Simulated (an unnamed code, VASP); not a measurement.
**Two plane-wave programs on Sb2Pt**

```
CELL_PARAMETERS angstrom
6.55456 0.00000 0.00000
0.00000 6.55456 0.00000
0.00000 0.00000 6.55456
ATOMIC_POSITIONS crystal
Sb 0.37470 0.37470 0.37470
Sb 0.12530 0.62530 0.87470
Sb 0.87470 0.12530 0.62530
Sb 0.62530 0.87470 0.12530
Sb 0.62530 0.62530 0.62530
Sb 0.87470 0.37470 0.12530
Sb 0.12530 0.87470 0.37470
Sb 0.37470 0.12530 0.87470
Pt 0.00000 0.00000 0.00000
Pt 0.50000 0.00000 0.50000
Pt 0.50000 0.50000 0.00000
Pt 0.00000 0.50000 0.50000
```

Alike in both runs: functional PBE; k mesh 5 × 5 × 5; occupations fermi-dirac, width 0.1 eV; no spin polarisation.

The unnamed code relaxed the structure, and its values are those at the end. VASP's run is a single point on that final structure, the one shown.

|  | VASP | unnamed code |
| --- | --- | --- |
| version | VASP 6.6.1 | unnamed code |
| potentials or method | VASP PAW PBE potentials, release 64 (Sb, Pt) | PAW plane waves |
| plane-wave cutoff (eV) | 520 | 420 |
| valence electrons in the cell | 80 | 192 |

|  | VASP | unnamed code | unnamed code less VASP |
| --- | --- | --- | --- |
| gap on the k mesh at the Fermi level (eV) | none | none | - |
| pressure (GPa) | -0.3 | 0.0 | +0.31 |
| rms of the force components (eV/Å) | 0.010 | 0.000 | -0.0100 |

A gap of «none» marks a metal or a gap that the smearing closes. VASP's potentials hold 80 valence electrons a cell and the unnamed code's 192, so a difference there can come from the potentials and not from the codes.

Spin-orbit coupling is off throughout.

Time and hardware:

- unnamed code: 35 s of wall time on 4 threads of an Arm Neoverse V2, started by `dft run input.yaml --threads 4 --pin off --max-ram 10240MiB --backend cpu --events-out ev --progress --plain --runs-dir out`.

Each run was timed once on a shared host, so it is rough. The unnamed code's time covers its whole relaxation, of 6 steps. The unnamed code was a development build.
